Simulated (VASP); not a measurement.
# Li2Pd (P-1) in VASP: further runs

Runs on Li2Pd. Level: LDA. Tasks: single point.

All numbers are computed with VASP 6.6.1; they aren't measurements. Logs are shortened: lines on timing, memory, paths and dates and some standing lists are left out, and cuts for length are marked.

**1. The cell of the first run**

The typed cell holds 3 atoms: a = 4.227 Å, b = 4.263 Å, c = 2.732 Å, α = 90.41°, β = 91.14°, γ = 120.85°.

**2. Single point, LDA (equal xy, yz and zx shear strains of -2 %)**

INCAR reads:

```
  ALGO = Normal
  EDIFF = 1E-6
  ENCUT = 520
  GGA = CA
  ISIF = 2
  ISMEAR = -1
  LASPH = T
  LCHARG = F
  LREAL = F
  LWAVE = F
  NBANDS = 15
  NELM = 60
  PREC = Accurate
  SIGMA = 0.08
```

KPOINTS reads:

```
k-points
0
Gamma
  11 11 15
```

POSCAR reads:

```
Li2Pd
1.0
    4.2267001844     -0.0422670018     -0.0422670018
   -2.1499543895      3.6815632348     -0.0154707964
   -0.0273190000     -0.0273190000      2.7319000000
Li Pd
2 1
Direct
    0.3333333333      0.6666666667      0.5000000000
    0.6666666667      0.3333333333      0.5000000000
    0.0000000000      0.0000000000      0.0000000000
```

Potentials or basis: VASP PAW LDA potentials, release 64 (Li_sv, Pd).

The run is started by

```sh
cat potpaw_LDA.64/Li_sv/POTCAR potpaw_LDA.64/Pd/POTCAR > POTCAR
mpirun -np 1 vasp_std > vasp.out
```

OUTCAR:

```text
EDIFF = 1E-6
   ENCUT = 520
   GGA = CA
   ISIF = 2
   ISMEAR = -1
   LASPH = T
   LREAL = F
   NELM = 60
   PREC = Accurate

 ion  position               nearest neighbor table
   1  0.333  0.667  0.500-   2 2.42   2 2.44   2 2.46   3 2.75   3 2.77   3 2.81   3 2.81   3 2.82
                             3 2.82
   2  0.667  0.333  0.500-   1 2.42   1 2.44   1 2.46   3 2.75   3 2.77   3 2.81   3 2.81   3 2.82
                             3 2.82
   3  0.000  0.000  0.000-   2 2.75   1 2.75   2 2.77   1 2.77   1 2.81   2 2.81   1 2.81   2 2.81
                             2 2.82   1 2.82   1 2.82   2 2.82

  LATTYP: Found a triclinic cell.
 ALAT       =     4.1905469597
 B/A-ratio  =     1.0173814952
 C/A-ratio  =     0.6519848608
 COS(alpha) =     0.0072205084
 COS(beta)  =     0.0274156886
 COS(gamma) =     0.5000742387

  Lattice vectors:

 A1 = (  -2.0767457949,  -3.6392962330,   0.0577377982)
 A2 = (   2.1499543895,  -3.6815632348,   0.0154707964)
 A3 = (  -0.0273190000,  -0.0273190000,   2.7319000000)

Analysis of symmetry for initial positions (statically):
=====================================================================
 Subroutine PRICEL returns:
 Original cell was already a primitive cell.

 Routine SETGRP: Setting up the symmetry group for a
 triclinic supercell.

 Subroutine GETGRP returns: Found  2 space group operations
 (whereof  2 operations were pure point group operations)
 out of a pool of  2 trial point group operations.

The static configuration has the point symmetry S_2 .

Analysis of symmetry for dynamics (positions and initial velocities):
=====================================================================
 Subroutine PRICEL returns:
 Original cell was already a primitive cell.

 Routine SETGRP: Setting up the symmetry group for a
 triclinic supercell.

 Subroutine GETGRP returns: Found  2 space group operations
 (whereof  2 operations were pure point group operations)
 out of a pool of  2 trial point group operations.

The dynamic configuration has the point symmetry S_2 .

 Subroutine INISYM returns: Found  2 space group operations
 (whereof  2 operations are pure point group operations),
 and found     1 'primitive' translations

----------------------------------------------------------------------------------------

                                     Primitive cell

  volume of cell :      42.2539

  direct lattice vectors                    reciprocal lattice vectors
     4.226700184 -0.042267002 -0.042267002     0.238019026  0.139013877  0.003770329
    -2.149954389  3.681563235 -0.015470796     0.002760072  0.273247169  0.002760072
    -0.027319000 -0.027319000  2.731900000     0.003698177  0.003698177  0.366119573

  length of vectors
     4.227122833  4.263384932  2.732173176     0.275666701  0.273275047  0.366156926

  position of ions in fractional coordinates (direct lattice)
     0.333333333  0.666666667  0.500000000
     0.666666667  0.333333333  0.500000000
     0.000000000  0.000000000  0.000000000

  ion indices of the primitive-cell ions
   primitive index   ion index
                 1           1
                 2           2
                 3           3

----------------------------------------------------------------------------------------

 KPOINTS: k-points

Automatic generation of k-mesh.
 Grid dimensions read from file:
 generate k-points for:   11   11   15

 Generating k-lattice:

  Cartesian coordinates                     Fractional coordinates (reciprocal lattice)
     0.021638093  0.012637625  0.000342757     0.090909091  0.000000000  0.000000000
     0.000250916  0.024840652  0.000250916    -0.000000000  0.090909091  0.000000000
     0.000246545  0.000246545  0.024407972     0.000000000 -0.000000000  0.066666667

  Length of vectors
     0.025060609  0.024843186  0.024410462

  Shift w.r.t. Gamma in fractional coordinates (k-lattice)
     0.000000000  0.000000000  0.000000000

 Subroutine IBZKPT returns following result:
 ===========================================

 Found    908 irreducible k-points:

 Following reciprocal coordinates:
            Coordinates               Weight
  0.000000  0.000000  0.000000      1.000000
  0.090909 -0.000000  0.000000      2.000000
  0.181818  0.000000  0.000000      2.000000
  0.272727 -0.000000  0.000000      2.000000
  0.363636  0.000000  0.000000      2.000000
  0.454545  0.000000  0.000000      2.000000
[... 16 lines left out ...]
  0.454545  0.181818  0.000000      2.000000
 -0.454545  0.181818  0.000000      2.000000
 [... further k-points ...]
   k-points           NKPTS =    908   k-points in BZ     NKDIM =    908   number of bands    NBANDS=     15
   number of dos      NEDOS =    301   number of ions     NIONS =      3
   total plane-waves  NPLWV =  20480
   dimension x,y,z NGX =    32 NGY =   32 NGZ =   20
   dimension x,y,z NGXF=    64 NGYF=   64 NGZF=   40
   ions per type =               2   1
   NGX,Y,Z   is equivalent  to a cutoff of  12.59, 12.48, 12.17 a.u.
   NGXF,Y,Z  is equivalent  to a cutoff of  25.17, 24.96, 24.34 a.u.
 SYSTEM =  unknown system
   PREC   = accura    normal or accurate (medium, high low for compatibility)
   ISTART =      0    job   : 0-new  1-cont  2-samecut
   ICHARG =      2    charge: 1-file 2-atom 10-const
   ISPIN  =      1    spin polarized calculation?
   LNONCOLLINEAR =      F non collinear calculations
   LSORBIT =      F    spin-orbit coupling
   LASPH  =      T    aspherical Exc in radial PAW
   ENCUT  =  520.0 eV  38.22 Ry    6.18 a.u.   7.86  7.93  5.08*2*pi/ulx,y,z
   NELM   =     60;   NELMIN=  2; NELMDL= -5     # of ELM steps
   EDIFF  = 0.1E-05   stopping-criterion for ELM
   LREAL  =      F    real-space projection
   EDIFFG = 0.1E-04   stopping-criterion for IOM
   NSW    =      0    number of steps for IOM
   IBRION =     -1    ionic relax: 0-MD 1-quasi-New 2-CG
   NFREE  =      0    steps in history (QN), initial steepest desc. (CG)
   ISIF   =      2    stress and relaxation
   ISYM   =      2    0-nonsym 1-usesym 2-fastsym
   POTIM  = 0.5000    time-step for ionic-motion
   TEBEG  =    0.0;   TEEND  =   0.0 temperature during run
   PSTRESS=    0.0 pullay stress
   NELECT =      16.0000    total number of electrons
   NUPDOWN=      -1.0000    fix difference up-down
   EMIN   =  10.00;   EMAX   =-10.00  energy-range for DOS
   EFERMI =   0.00;   METHOD = LEGACY
   ISMEAR =    -1;   SIGMA  =   0.08  broadening in eV -4-tet -1-fermi 0-gaus
   EFERMI_NEDOS =   21; number of points for ismear=-14 and -15
   IALGO  =     38    algorithm
   IMIX   =      4    mixing-type and parameters
     AMIX     =   0.40;   BMIX     =  1.00
     AMIX_MAG =   1.60;   BMIX_MAG =  1.00
  volume/ion in A,a.u.               =      14.08        95.05
  Fermi-wavevector in a.u.,A,eV,Ry     =   1.184384  2.238161 19.085775  1.402765
  Thomas-Fermi vector in A             =   2.320599
   LORBIT       =      0    0 simple, 1 ext, 2 COOP (PROOUT), +10 PAW based schemes
   GGA     = CA    functional components
   LHFCALC =     F    Hartree Fock is set to
   AEXX    =    0.0000 exact exchange contribution
   IVDW    =     0    specifies the selected vdW correction
   LEPSILON=     F    determine dielectric tensor
   LRPA    =     F    only Hartree local field effects (RPA)
 non-spin polarized calculation
  energy-cutoff  :      520.00
  volume of cell :       42.25
 maximum number of plane-waves:      1155
   NGX = 15   NGY = 15   NGZ = 11

 number of electron      16.0000004 magnetization

 Free energy of the ion-electron system (eV)
  ---------------------------------------------------
  ext. energy  EPLUGINS =         0.00000000
  ---------------------------------------------------
  free energy    TOTEN  =       -11.64565870 eV

  energy without entropy =      -11.63102526  energy(sigma->0) =      -11.63834198

 E-fermi :   4.3536     XC(G=0): -10.0922

 val. band max:        4.3530837726   @ k =  -0.3636  -0.2727   0.0667
 cond. band min:       4.3559418031   @ k =   0.0909   0.3636   0.4000
 fundamental gap:      0.0028580304
 Fermi energy:         4.3535688305

 k-point     1 :       0.0000    0.0000    0.0000
  band No.  band energies     occupation
      1     -40.5256      2.00000
      2     -40.4197      2.00000
      3      -0.7440      2.00000
      4       0.7631      2.00000
      5       1.4358      2.00000
      6       1.4805      2.00000
      7       3.2851      2.00000
      8       3.2871      2.00000
      9       8.4164      0.00000
     10       8.6026      0.00000
     11       9.8490      0.00000
     12       9.8948      0.00000
     13      13.4410      0.00000
     14      14.6737      0.00000
     15      15.4805      0.00000

 k-point     2 :       0.0909   -0.0000    0.0000
  band No.  band energies     occupation
      1     -40.5236      2.00000
      2     -40.4216      2.00000
      3      -0.6829      2.00000
      4       0.7805      2.00000
      5       1.4681      2.00000
      6       1.4913      2.00000
      7       3.2777      2.00000
      8       3.2856      2.00000
      9       7.7671      0.00000
     10       7.8504      0.00000
     11      10.4147      0.00000
     12      10.5738      0.00000
     13      13.6316      0.00000
     14      15.0228      0.00000
     15      15.5999      0.00000

 k-point     3 :       0.1818    0.0000    0.0000
  band No.  band energies     occupation
      1     -40.5178      2.00000
      2     -40.4273      2.00000
      3      -0.5150      2.00000
      4       0.8386      2.00000
      5       1.4760      2.00000
      6       1.6182      2.00000
      7       3.2581      2.00000
      8       3.2817      2.00000
      9       6.5224      0.00000
     10       6.9353      0.00000
     11      10.9060      0.00000
     12      11.8250      0.00000
     13      14.1581      0.00000
     14      15.9446      0.00000
     15      16.0555      0.00000
[... 343 lines left out ...]
 k-point    23 :       0.4545    0.1818    0.0000
  band No.  band energies     occupation
      1     -40.4842      2.00000
      2     -40.4606      2.00000
      3       0.0709      2.00000
      4       1.2919      2.00000
      5       1.8668      2.00000
      6       2.3924      2.00000
      7       3.2053      2.00000
      8       3.2508      2.00000
      9       3.3218      1.99999
     10       4.6327      0.05925
     11      12.0483      0.00000
     12      15.0378      0.00000
     13      16.3703      0.00000
     14      18.2403      0.00000
     15      18.4629      0.00000

 k-point    24 :      -0.4545    0.1818    0.0000
  band No.  band energies     occupation
      1     -40.4943      2.00000
      2     -40.4505      2.00000
      3      -0.0191      2.00000
      4       1.2205      2.00000
      5       1.5591      2.00000
      6       2.2547      2.00000
      7       3.2145      2.00000
      8       3.2587      2.00000
      9       3.9181      1.99139
     10       5.0635      0.00028
     11      12.0507      0.00000
     12      13.8784      0.00000
     13      17.0720      0.00000
     14      17.4667      0.00000
     15      17.8074      0.00000

 [... further k-points ...]
[... 5 lines left out ...]
  --------------------------------------------------------------------------------------
  -------------------------------------------------------------------------------------
  Total       -1.0148750     -1.0223731     -1.8373479      0.1450385      0.0715387      0.0717199
  in kB      -38.4818535    -38.7661650    -69.6682401      5.4995456      2.7125934      2.7194645
  external PRESSURE =     -48.9720862 kB  Pullay stress =       0.0000000 kB

 VOLUME and BASIS-vectors are now :
 -----------------------------------------------------------------------------
  energy-cutoff  :      520.00
  volume of cell :       42.25
      direct lattice vectors                 reciprocal lattice vectors
     4.226700184 -0.042267002 -0.042267002     0.238019026  0.139013877  0.003770329
    -2.149954389  3.681563235 -0.015470796     0.002760072  0.273247169  0.002760072
    -0.027319000 -0.027319000  2.731900000     0.003698177  0.003698177  0.366119573

 POSITION                                       TOTAL-FORCE (eV/Angst)
 -----------------------------------------------------------------------------------
     -0.03806      2.42663      1.34155         0.046627     -0.000063     -0.001930
      2.08749      1.18535      1.33262        -0.046627      0.000063      0.001930
      0.00000      0.00000      0.00000         0.000000      0.000000      0.000000
 -----------------------------------------------------------------------------------
    total drift:                                0.000000     -0.000000     -0.000000

  FREE ENERGIE OF THE ION-ELECTRON SYSTEM (eV)
  ---------------------------------------------------
  free  energy   TOTEN  =       -11.6456587014 eV

  energy  without entropy=      -11.6310252596  energy(sigma->0) =      -11.63834198
```

It took 2.8 min on 1 thread of AMD EPYC 9R45 (Zen 5), shared host; peak memory 0.56 GiB.

What came out:

| Property | Result |
| --- | --- |
| Free energy | -11.6457 eV |
| Largest force | 0.047 eV/Å |
| Band gap on the k mesh | zero (bands 8 and 9 overlap by 2.31 eV) |

Forces on the atoms (eV/Å):
```
Li   0.047  0.000 -0.002
Li  -0.047  0.000  0.002
Pd   0.000  0.000  0.000
```

Levels at points of the mesh, in eV from the Fermi level:
| k point | band 5 | band 6 | band 7 | band 8 | band 9 | band 10 | band 11 | band 12 |
| --- | --- | --- | --- | --- | --- | --- | --- | --- |
| (0.00, 0.00, 0.00) | -2.92 | -2.87 | -1.07 | -1.07 | 4.06 | 4.25 | 5.50 | 5.54 |

Caveat: the cell differs from its parent crystal (equal xy, yz and zx shear strains of -2 %); the cutoff is under 1.25 times the usual one of these potentials, so pressure, stress and relaxed cells hold a basis-set (Pulay) error.

**3. Single point, LDA (equal xy, yz and zx shear strains of -1 %)**

INCAR reads:

```
SYSTEM = Li2Pd
PREC = Accurate
ENCUT = 520
EDIFF = 1E-6
ISMEAR = -1
SIGMA = 0.08
LREAL = .FALSE.
LASPH = .TRUE.
NELM = 100
ALGO = Normal
ISIF = 2
LWAVE = .FALSE.
LCHARG = .FALSE.
NBANDS = 15
```

KPOINTS reads:

```
Automatic mesh
0
G
  11 11 15
  0 0 0
```

POSCAR reads:

```
Li2Pd
1.0
    4.2267001844     -0.0211335009     -0.0211335009
   -2.1316522409      3.6709964844     -0.0077353982
   -0.0136595000     -0.0136595000      2.7319000000
Li Pd
2 1
Direct
    0.3333333333      0.6666666667      0.5000000000
    0.6666666667      0.3333333333      0.5000000000
    0.0000000000      0.0000000000      0.0000000000
```

Potentials or basis: VASP PAW LDA potentials, release 64 (Li_sv, Pd).

The run is started by

```sh
cat potpaw_LDA.64/Li_sv/POTCAR potpaw_LDA.64/Pd/POTCAR > POTCAR
mpirun -np 1 vasp_std > vasp.out
```

OUTCAR:

```text
SYSTEM = Li2Pd
   PREC = Accurate
   ENCUT = 520
   EDIFF = 1E-6
   ISMEAR = -1
   LREAL = .FALSE.
   LASPH = .TRUE.
   NELM = 100
   ISIF = 2

 ion  position               nearest neighbor table
   1  0.333  0.667  0.500-   2 2.43   2 2.44   2 2.45   3 2.77   3 2.78   3 2.80   3 2.80   3 2.81
                             3 2.81
   2  0.667  0.333  0.500-   1 2.43   1 2.44   1 2.45   3 2.77   3 2.78   3 2.80   3 2.80   3 2.81
                             3 2.81
   3  0.000  0.000  0.000-   2 2.77   1 2.77   2 2.78   1 2.78   1 2.80   2 2.80   1 2.80   2 2.80
                             2 2.81   1 2.81   1 2.81   2 2.81

  LATTYP: Found a triclinic cell.
[... 626 lines left out ...]

 [... further k-points ...]
[... 5 lines left out ...]
  --------------------------------------------------------------------------------------
  -------------------------------------------------------------------------------------
  Total       -1.0257499     -1.0276436     -1.8389930      0.0717402      0.0349511      0.0349785
  in kB      -38.8853881    -38.9571768    -69.7148068      2.7196149      1.3249686      1.3260063
  external PRESSURE =     -49.1857906 kB  Pullay stress =       0.0000000 kB

 VOLUME and BASIS-vectors are now :
 -----------------------------------------------------------------------------
  energy-cutoff  :      520.00
  volume of cell :       42.26
      direct lattice vectors                 reciprocal lattice vectors
     4.226700184 -0.021133501 -0.021133501     0.237289520  0.137791808  0.001875407
    -2.131652241  3.670996484 -0.007735398     0.001372893  0.273205696  0.001372893
    -0.013659500 -0.013659500  2.731900000     0.001839518  0.001839518  0.366064004

 POSITION                                       TOTAL-FORCE (eV/Angst)
 -----------------------------------------------------------------------------------
     -0.01903      2.43346      1.35375         0.023784     -0.000005     -0.000475
      2.10042      1.20275      1.34928        -0.023784      0.000005      0.000475
      0.00000      0.00000      0.00000        -0.000000      0.000000      0.000000
 -----------------------------------------------------------------------------------
    total drift:                                0.000000     -0.000000     -0.000000

  FREE ENERGIE OF THE ION-ELECTRON SYSTEM (eV)
  ---------------------------------------------------
  free  energy   TOTEN  =       -11.6475282510 eV

  energy  without entropy=      -11.6329277040  energy(sigma->0) =      -11.64022798
```

stdout:

```text
POSCAR found type information on POSCAR LiPd
 POSCAR found :  2 types and       3 ions
 scaLAPACK will be used
 LDA part: xc-table for (Slater(with rela. corr.)+CA(PZ))
 , standard interpolation
 POSCAR, INCAR and KPOINTS ok, starting setup
 FFT: planning ... GRIDC
 FFT: planning ... GRID_SOFT
 FFT: planning ... GRID
 WAVECAR not read
 entering main loop
```

Run time: 3 min. Hardware: 1 thread of AMD EPYC 9R45 (Zen 5), shared host; peak memory 0.56 GiB.

What came out:

```yaml
Free_energy: -11.6475 eV
Largest_force: 0.024 eV/Å
Band_gap_on_the_k_mesh: zero (bands 8 and 9 overlap by 2.31 eV)
```

Forces on the atoms (eV/Å):
```
Li   0.024  0.000  0.000
Li  -0.024  0.000  0.000
Pd   0.000  0.000  0.000
```

Caveat: the cell differs from its parent crystal (equal xy, yz and zx shear strains of -1 %); the cutoff is under 1.25 times the usual one of these potentials, so pressure, stress and relaxed cells hold a basis-set (Pulay) error.

The gap in the log of VASP goes by the Fermi energy; the results here count the filled bands.